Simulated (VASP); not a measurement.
# IrO2 (P4_2/mnm) in VASP: a series of runs

Runs on IrO2. Level: r2SCAN. Tasks: single point, relaxation of shape and atoms at fixed volume.

All numbers are computed with VASP 6.6.1; they aren't measurements. Logs are shortened: lines on timing, memory, paths and dates and some standing lists are left out, and cuts for length are marked.

### 1 The cell of the first run

Symmetry: P4_2/mnm, No. 136, tetragonal system. The conventional cell has a = 4.374 Å, b = 4.374 Å, c = 3.128 Å, α = 90.00°, β = 90.00°, γ = 90.00°. Within 2.5 Å of Ir (site symmetry mmm) lie 6 O at 1.91 to 1.96 Å. Within 2.5 Å of O (site symmetry m2m) lie 3 Ir at 1.91 to 1.96 Å and 1 O at 2.36 Å.

### 2 Single point, r2SCAN (9.97 Å³/atom)

The input, POSCAR:

```
IrO2
1.0
    4.3738319415      0.0000000000      0.0000000000
    0.0000000000      4.3738319415      0.0000000000
    0.0000000000      0.0000000000      3.1279960530
Ir O
2 4
Direct
    0.0000000000      0.0000000000      0.0000000000
    0.5000000000      0.5000000000      0.5000000000
    0.3094353965      0.3094353965      0.0000000000
    0.1905646035      0.8094353965      0.5000000000
    0.6905646035      0.6905646035      0.0000000000
    0.8094353965      0.1905646035      0.5000000000
```

The input, INCAR.step1:

```
PREC = Accurate
ENCUT = 660
ISMEAR = 0
SIGMA = 0.1
LREAL = F
LASPH = T
NELM = 120
NBANDS = 30
GGA = PE
ALGO = Normal
EDIFF = 1E-5
LWAVE = T
LCHARG = F
GGA_COMPAT = F
```

The input, INCAR.step2:

```
PREC = Accurate
ENCUT = 660
EDIFF = 1E-6
ISMEAR = 0
SIGMA = 0.1
LREAL = F
LASPH = T
NELM = 120
ALGO = Normal
ISIF = 2
LWAVE = F
LCHARG = F
METAGGA = R2SCAN
LMIXTAU = T
NBANDS = 30
ISTART = 1
GGA_COMPAT = F
```

The input, KPOINTS:

```
regular mesh
0
Gamma
  8 8 12
```

Potentials or basis: VASP PAW PBE potentials, release 64 (Ir, O).

Launch:

```
> cat potpaw_PBE.64/Ir/POTCAR potpaw_PBE.64/O/POTCAR > POTCAR
> cp INCAR.step1 INCAR
> mpirun -np 1 vasp_std > vasp.out
> cp INCAR.step2 INCAR
> mpirun -np 1 vasp_std > vasp.out
```

OUTCAR:

```text
PREC = Accurate
   ENCUT = 660
   EDIFF = 1E-6
   ISMEAR = 0
   LREAL = F
   LASPH = T
   NELM = 120
   ISIF = 2
   METAGGA = R2SCAN
   ISTART = 1

 ion  position               nearest neighbor table
   1  0.000  0.000  0.000-   3 1.91   5 1.91   4 1.96   6 1.96   4 1.96   6 1.96
   2  0.500  0.500  0.500-   4 1.91   6 1.91   5 1.96   3 1.96   3 1.96   5 1.96
   3  0.309  0.309  0.000-   1 1.91   2 1.96   2 1.96
   4  0.191  0.809  0.500-   2 1.91   1 1.96   1 1.96
   5  0.691  0.691  0.000-   1 1.91   2 1.96   2 1.96
   6  0.809  0.191  0.500-   2 1.91   1 1.96   1 1.96

  LATTYP: Found a simple tetragonal cell.
 ALAT       =     4.3738319415
 C/A-ratio  =     0.7151614636

  Lattice vectors:

 A1 = (   4.3738319415,   0.0000000000,   0.0000000000)
 A2 = (   0.0000000000,   4.3738319415,   0.0000000000)
 A3 = (   0.0000000000,   0.0000000000,   3.1279960530)

Analysis of symmetry for initial positions (statically):
=====================================================================
 Subroutine PRICEL returns:
 Original cell was already a primitive cell.

 Routine SETGRP: Setting up the symmetry group for a
 simple tetragonal supercell.

 Subroutine GETGRP returns: Found 16 space group operations
 (whereof  8 operations were pure point group operations)
 out of a pool of 16 trial point group operations.

The static configuration has the point symmetry D_2h.
 The point group associated with its full space group is D_4h.

Analysis of symmetry for dynamics (positions and initial velocities):
=====================================================================
 Subroutine PRICEL returns:
 Original cell was already a primitive cell.

 Routine SETGRP: Setting up the symmetry group for a
 simple tetragonal supercell.

 Subroutine GETGRP returns: Found 16 space group operations
 (whereof  8 operations were pure point group operations)
 out of a pool of 16 trial point group operations.

The dynamic configuration has the point symmetry D_2h.
 The point group associated with its full space group is D_4h.

 Subroutine INISYM returns: Found 16 space group operations
 (whereof  8 operations are pure point group operations),
 and found     1 'primitive' translations

----------------------------------------------------------------------------------------

                                     Primitive cell

  volume of cell :      59.8398

  direct lattice vectors                    reciprocal lattice vectors
     4.373831941  0.000000000  0.000000000     0.228632470  0.000000000  0.000000000
     0.000000000  4.373831941  0.000000000     0.000000000  0.228632470  0.000000000
     0.000000000  0.000000000  3.127996053     0.000000000  0.000000000  0.319693498

  length of vectors
     4.373831941  4.373831941  3.127996053     0.228632470  0.228632470  0.319693498

  position of ions in fractional coordinates (direct lattice)
     0.000000000  0.000000000  0.000000000
     0.500000000  0.500000000  0.500000000
     0.309435396  0.309435396  0.000000000
     0.190564604  0.809435396  0.500000000
     0.690564604  0.690564604  0.000000000
     0.809435396  0.190564604  0.500000000

  ion indices of the primitive-cell ions
   primitive index   ion index
                 1           1
                 2           2
                 3           3
                 4           4
                 5           5
                 6           6

----------------------------------------------------------------------------------------

 KPOINTS: regular mesh

Automatic generation of k-mesh.
 Grid dimensions read from file:
 generate k-points for:    8    8   12

 Generating k-lattice:

  Cartesian coordinates                     Fractional coordinates (reciprocal lattice)
     0.028579059  0.000000000  0.000000000     0.125000000  0.000000000  0.000000000
     0.000000000  0.028579059  0.000000000     0.000000000  0.125000000  0.000000000
     0.000000000  0.000000000  0.026641125     0.000000000  0.000000000  0.083333333

  Length of vectors
     0.028579059  0.028579059  0.026641125

[... 54 lines left out ...]

 k-point     2 :       0.1250    0.0000    0.0000
  band No.  band energies     occupation
      1     -16.0769      2.00000
      2     -14.8627      2.00000
      3     -13.6328      2.00000
      4     -13.5825      2.00000
      5      -3.7138      2.00000
      6      -3.5962      2.00000
[... 22 lines left out ...]
     29      16.2258      0.00000
     30      20.0529      0.00000

 k-point     3 :       0.2500    0.0000    0.0000
  band No.  band energies     occupation
      1     -15.8749      2.00000
      2     -14.8395      2.00000
      3     -13.8738      2.00000
      4     -13.7166      2.00000
      5      -3.2335      2.00000
      6      -3.1984      2.00000
[... 22 lines left out ...]
     29      16.5148      0.00000
     30      19.5791      0.00000

 k-point     4 :       0.3750    0.0000    0.0000
  band No.  band energies     occupation
      1     -15.5662      2.00000
      2     -14.9205      2.00000
      3     -14.0693      2.00000
      4     -13.8927      2.00000
      5      -2.6589      2.00000
      6      -2.6362      2.00000
[... 22 lines left out ...]
     29      17.0887      0.00000
     30      18.8139      0.00000

 k-point     5 :       0.5000    0.0000    0.0000
  band No.  band energies     occupation
      1     -15.2066      2.00000
      2     -15.2066      2.00000
      3     -14.0467      2.00000
      4     -14.0467      2.00000
      5      -2.3210      2.00000
      6      -2.3210      2.00000
[... 22 lines left out ...]
     29      17.9116      0.00000
     30      17.9116      0.00000
[... 526 lines left out ...]
     29      16.6415      0.00000
     30      19.8732      0.00000

 k-point    22 :       0.2500    0.1250    0.0833
  band No.  band energies     occupation
      1     -15.7675      2.00000
      2     -14.7911      2.00000
      3     -14.0292      2.00000
      4     -13.6878      2.00000
      5      -3.5654      2.00000
      6      -2.5548      2.00000
[... 22 lines left out ...]
     29      16.8380      0.00000
     30      19.4878      0.00000

 k-point    23 :       0.3750    0.1250    0.0833
  band No.  band energies     occupation
      1     -15.4984      2.00000
      2     -14.9025      2.00000
      3     -14.1249      2.00000
      4     -13.8511      2.00000
      5      -3.1434      2.00000
      6      -2.1934      2.00000
[... 22 lines left out ...]
     29      17.3305      0.00000
     30      18.8551      0.00000

 k-point    24 :       0.5000    0.1250    0.0833
  band No.  band energies     occupation
      1     -15.1809      2.00000
      2     -15.1809      2.00000
      3     -14.0283      2.00000
      4     -14.0283      2.00000
      5      -2.5741      2.00000
      6      -2.5741      2.00000
[... 22 lines left out ...]
     29      18.0710      0.00000
     30      18.0710      0.00000

 [... further k-points ...]
[... 5 lines left out ...]
  --------------------------------------------------------------------------------------
  -------------------------------------------------------------------------------------
  Total        9.4750009      9.4750009     10.3067256      0.0000000      0.0000000      0.0000000
  in kB      253.6877305    253.6877305    275.9566829      0.0000000      0.0000000      0.0000000
  external PRESSURE =     261.1107146 kB  Pullay stress =       0.0000000 kB

 VOLUME and BASIS-vectors are now :
 -----------------------------------------------------------------------------
  energy-cutoff  :      660.00
  volume of cell :       59.84
      direct lattice vectors                 reciprocal lattice vectors
     4.373831941  0.000000000  0.000000000     0.228632470  0.000000000  0.000000000
     0.000000000  4.373831941  0.000000000     0.000000000  0.228632470  0.000000000
     0.000000000  0.000000000  3.127996053     0.000000000  0.000000000  0.319693498

 POSITION                                       TOTAL-FORCE (eV/Angst)
 -----------------------------------------------------------------------------------
      0.00000      0.00000      0.00000         0.000000      0.000000      0.000000
      2.18692      2.18692      1.56400         0.000000      0.000000      0.000000
      1.35342      1.35342      0.00000        -0.011752     -0.011752      0.000000
      0.83350      3.54033      1.56400         0.011752     -0.011752      0.000000
      3.02041      3.02041      0.00000         0.011752      0.011752     -0.000000
      3.54033      0.83350      1.56400        -0.011752      0.011752     -0.000000
 -----------------------------------------------------------------------------------
    total drift:                                0.000000      0.000000      0.000000

  FREE ENERGIE OF THE ION-ELECTRON SYSTEM (eV)
  ---------------------------------------------------
  free  energy   TOTEN  =      -133.7795673353 eV

  energy  without entropy=     -133.7686816261  energy(sigma->0) =     -133.77412448
```

It took 22 min on 1 thread of Oxide Virtual Turin-like, shared host; peak memory 0.33 GiB.

What came out:

```yaml
Free_energy: -133.7796 eV
Pressure: 26.1 GPa
Largest_force: 0.017 eV/Å
Band_gap_on_the_k_mesh: zero (bands 21 and 22 overlap by 1.54 eV)
```

Forces on the atoms (eV/Å):
```
Ir   0.000  0.000  0.000
Ir   0.000  0.000  0.000
O   -0.012 -0.012  0.000
O    0.012 -0.012  0.000
O    0.012  0.012  0.000
O   -0.012  0.012  0.000
```

Levels at points of the mesh, in eV from the Fermi level:
```
           k point  band 19  band 20  band 21  band 22  band 23  band 24
(0.00, 0.00, 0.00)    -2.72    -2.53    -2.36     1.36     1.42     4.97
(0.50, 0.00, 0.00)    -1.41    -1.41    -0.34    -0.34     4.28     4.28
(0.50, 0.50, 0.00)    -2.67    -2.67     0.20     0.20     3.33     3.33
(0.00, 0.00, 0.50)    -0.72    -0.72     0.30     0.30     2.80     2.80
(0.50, 0.00, 0.50)    -2.17    -2.17     0.63     0.63     1.69     1.69
(0.50, 0.50, 0.50)    -1.37    -1.37    -0.55    -0.55     2.75     2.75
```

Caveat: the cell stands under pressure; the PAW data sets were made with another functional, which shifts forces and pressure a little; spin-orbit coupling is left out, which moves the levels of the heavy elements.

### 3 Single point, r2SCAN (10.29 Å³/atom)

This run uses another cell than the first one, of 10.29 Å³/atom.

The input, POSCAR:

```
IrO2
1.0
    4.4313048619      0.0000000000      0.0000000000
    0.0000000000      4.4313048619      0.0000000000
    0.0000000000      0.0000000000      3.1446404899
Ir O
2 4
Direct
    0.0000000000      0.0000000000      0.0000000000
    0.5000000000      0.5000000000      0.5000000000
    0.3089688865      0.3089688865      0.0000000000
    0.1910311135      0.8089688865      0.5000000000
    0.6910311135      0.6910311135      0.0000000000
    0.8089688865      0.1910311135      0.5000000000
```

The input, INCAR.step1:

```
SYSTEM = IrO2
PREC     = Accurate       ! precision mode
ENCUT    = 660            ! plane-wave cutoff, eV
ISMEAR   = 0              ! smearing method
SIGMA    = 0.1            ! smearing width, eV
LREAL    = .FALSE.        ! projectors in reciprocal space
LASPH    = .TRUE.         ! aspherical terms in the spheres
NELM     = 120            ! most SCF steps
NBANDS   = 30             ! bands
GGA      = PE             ! functional
ALGO     = Normal         ! electronic algorithm
EDIFF    = 1E-5           ! SCF threshold, eV
LWAVE    = .TRUE.         ! write WAVECAR
LCHARG   = .FALSE.        ! write CHGCAR
GGA_COMPAT= .FALSE.
```

The input, INCAR.step2:

```
SYSTEM = IrO2
PREC     = Accurate       ! precision mode
ENCUT    = 660            ! plane-wave cutoff, eV
EDIFF    = 1E-6           ! SCF threshold, eV
ISMEAR   = 0              ! smearing method
SIGMA    = 0.1            ! smearing width, eV
LREAL    = .FALSE.        ! projectors in reciprocal space
LASPH    = .TRUE.         ! aspherical terms in the spheres
NELM     = 120            ! most SCF steps
ALGO     = Normal         ! electronic algorithm
ISIF     = 2              ! what is computed and relaxed
LWAVE    = .FALSE.        ! write WAVECAR
LCHARG   = .TRUE.         ! write CHGCAR
METAGGA  = R2SCAN         ! meta-GGA
LMIXTAU  = .TRUE.       
LELF     = .TRUE.         ! ELF
LVHAR    = .TRUE.       
NBANDS   = 30             ! bands
ISTART   = 1            
GGA_COMPAT= .FALSE.
```

The input, KPOINTS:

```
regular mesh
0
G
  8 8 12
  0 0 0
```

Potentials or basis: VASP PAW PBE potentials, release 64 (Ir, O).

Launch:

```
> cat potpaw_PBE.64/Ir/POTCAR potpaw_PBE.64/O/POTCAR > POTCAR
> cp INCAR.step1 INCAR
> mpirun -np 1 vasp_std > vasp.out
> cp INCAR.step2 INCAR
> mpirun -np 1 vasp_std > vasp.out
```

Run time: 21 min. Hardware: 1 thread of Oxide Virtual Turin-like, shared host; peak memory 0.34 GiB.

Results (log left out):

| Item | Value |
| --- | --- |
| Free energy | -134.0206 eV |
| Pressure | 14.2 GPa |
| Largest force | 0.023 eV/Å |
| Band gap on the k mesh | zero (bands 21 and 22 overlap by 1.46 eV) |

Forces on the atoms (eV/Å):
```
Ir   0.000  0.000  0.000
Ir   0.000  0.000  0.000
O   -0.016 -0.016  0.000
O    0.016 -0.016  0.000
O    0.016  0.016  0.000
O   -0.016  0.016  0.000
```

Stress tensor (GPa, compression positive):
```
13.55  0.00  0.00
 0.00 13.55  0.00
 0.00  0.00 15.49
```

Levels at points of the mesh, in eV from the Fermi level:
```tsv
k point	band 19	band 20	band 21	band 22	band 23	band 24
(0.00, 0.00, 0.00)	-2.60	-2.48	-2.31	1.19	1.35	4.77
(0.50, 0.00, 0.00)	-1.37	-1.37	-0.32	-0.32	4.13	4.13
(0.50, 0.50, 0.00)	-2.56	-2.56	0.20	0.20	3.09	3.09
(0.00, 0.00, 0.50)	-0.72	-0.72	0.28	0.28	2.72	2.72
(0.50, 0.00, 0.50)	-2.06	-2.06	0.59	0.59	1.57	1.57
(0.50, 0.50, 0.50)	-1.31	-1.31	-0.53	-0.53	2.67	2.67
```

Caveat: the cell stands under pressure; the PAW data sets were made with another functional, which shifts forces and pressure a little; spin-orbit coupling is left out, which moves the levels of the heavy elements.

### 4 Relaxation of shape and atoms at fixed volume, r2SCAN (11.25 Å³/atom)

This run uses another cell than the first one, of 11.25 Å³/atom.

The input, POSCAR:

```
IrO2
1.0
    4.5856015830      0.0000000000      0.0000000000
    0.0000000000      4.5856015830      0.0000000000
    0.0000000000      0.0000000000      3.2090446103
Ir O
2 4
Direct
    0.0000000000      0.0000000000      0.0000000000
    0.5000000000      0.5000000000      0.5000000000
    0.3083280482      0.3083280482      0.0000000000
    0.1916719518      0.8083280482      0.5000000000
    0.6916719518      0.6916719518      0.0000000000
    0.8083280482      0.1916719518      0.5000000000
```

The input, INCAR.step1:

```
SYSTEM = IrO2
ALGO = Normal
EDIFF = 1E-5
EDIFFG = -0.005
ENCUT = 660
GGA = PE
GGA_COMPAT = .False.
IBRION = 2
ISIF = 3
ISMEAR = 0
KPAR = 4
LASPH = .True.
LCHARG = .False.
LREAL = .False.
LWAVE = .True.
NELM = 120
NELMIN = 4
NSW = 100
PREC = Accurate
SIGMA = 0.1
```

The input, INCAR.step2:

```
SYSTEM = IrO2
ALGO = Normal
EDIFF = 1E-7
EDIFFG = -0.01
ENCUT = 660
GGA_COMPAT = .False.
IBRION = 2
ISIF = 4
ISMEAR = 0
ISTART = 1
KPAR = 4
LASPH = .True.
LCHARG = .False.
LMIXTAU = .True.
LREAL = .False.
LWAVE = .False.
METAGGA = R2SCAN
NELM = 120
NELMIN = 4
NSW = 50
PREC = Accurate
SIGMA = 0.1
```

The input, KPOINTS:

```
k-points
0
Gamma
  8 8 12
  0 0 0
```

Launch:

```
> cat potpaw_PBE.64/Ir/POTCAR potpaw_PBE.64/O/POTCAR > POTCAR
> cp INCAR.step1 INCAR
> mpirun -np 4 vasp_std > vasp.out
> cp INCAR.step2 INCAR
> mpirun -np 4 vasp_std > vasp.out
```

Run time: 23 min. Hardware: 4 MPI ranks of Oxide Virtual Turin-like, shared host; peak memory 0.35 GiB.

The run converged. Its results:

```
Free energy                  : -134.0362 eV
Energy gained by relaxing    : 0.1 meV/atom
Ionic steps                  : 4
Pressure after relaxing      : -11.9 GPa
Largest force after relaxing : 0.004 eV/Å
Band gap on the k mesh       : zero (bands 21 and 22 overlap by 1.25 eV)
```

Forces on the atoms (eV/Å):
```
Ir   0.000  0.000  0.000
Ir   0.000  0.000  0.000
O   -0.003 -0.003  0.000
O    0.003 -0.003  0.000
O    0.003  0.003  0.000
O   -0.003  0.003  0.000
```

Step by step:
| step | energy change (eV) | largest force (eV/Å) | pressure (GPa) | volume (Å³) |
| --- | --- | --- | --- | --- |
| 1 | 0.0000 | 0.0368 | -12.09 | 67.48 |
| 2 | -0.0002 | 0.0641 | -11.80 | 67.48 |
| 3 | -0.0005 | 0.0194 | -11.94 | 67.48 |
| 4 | -0.0005 | 0.0044 | -11.92 | 67.48 |

Final structure:
```xyz
6
Lattice="4.5901 0.0000 0.0000 0.0000 4.5901 0.0000 0.0000 0.0000 3.2028" Properties=species:S:1:pos:R:3 pbc="T T T"
Ir    0.0000    4.5901    0.0000
Ir    2.2950    2.2950    1.6014
O     1.4154    1.4154    3.2028
O     0.8796    3.7104    1.6014
O     3.1747    3.1747    0.0000
O     3.7104    0.8796    1.6014
```

Levels at points of the mesh, in eV from the Fermi level:
| k point | band 19 | band 20 | band 21 | band 22 | band 23 | band 24 |
| --- | --- | --- | --- | --- | --- | --- |
| (0.00, 0.00, 0.00) | -2.31 | -2.14 | -2.13 | 0.77 | 1.14 | 4.26 |
| (0.50, 0.00, 0.00) | -1.27 | -1.27 | -0.27 | -0.27 | 3.61 | 3.61 |
| (0.50, 0.50, 0.00) | -2.28 | -2.28 | 0.20 | 0.20 | 2.48 | 2.48 |
| (0.00, 0.00, 0.50) | -0.70 | -0.70 | 0.23 | 0.23 | 2.46 | 2.46 |
| (0.50, 0.00, 0.50) | -1.80 | -1.80 | 0.50 | 0.50 | 1.22 | 1.22 |
| (0.50, 0.50, 0.50) | -1.15 | -1.15 | -0.46 | -0.46 | 2.41 | 2.41 |

Caveat: the PAW data sets were made with another functional, which shifts forces and pressure a little; spin-orbit coupling is left out, which moves the levels of the heavy elements.

### 5 The runs side by side

| task | cell | gap on the mesh (eV) | pressure (GPa) | largest force (eV/Å) |
| --- | --- | --- | --- | --- |
| single point | a = 4.374, b = 4.374, c = 3.128 Å, 6 atoms, atomic positions A | none | 26.1 | 0.02 |
| single point | a = 4.431, b = 4.431, c = 3.145 Å, 6 atoms, atomic positions B | none | 14.2 | 0.02 |
| relaxation of shape and atoms at fixed volume | relaxed from a = 4.586, b = 4.586, c = 3.209 Å, 6 atoms, atomic positions C | none | -11.9 | - |

Alike in all rows: level r2SCAN; potentials or basis VASP PAW PBE potentials, release 64 (Ir, O); no spin polarisation; k mesh 8 × 8 × 12; cutoff (eV) 660; smearing gaussian 0.1 eV.

Caveats: the PAW data sets were made with another functional, which shifts forces and pressure a little; spin-orbit coupling is left out, which moves the levels of the heavy elements; the cell stands under pressure (at least some runs).

Absolute energies hang on the potentials; compare differences alone.
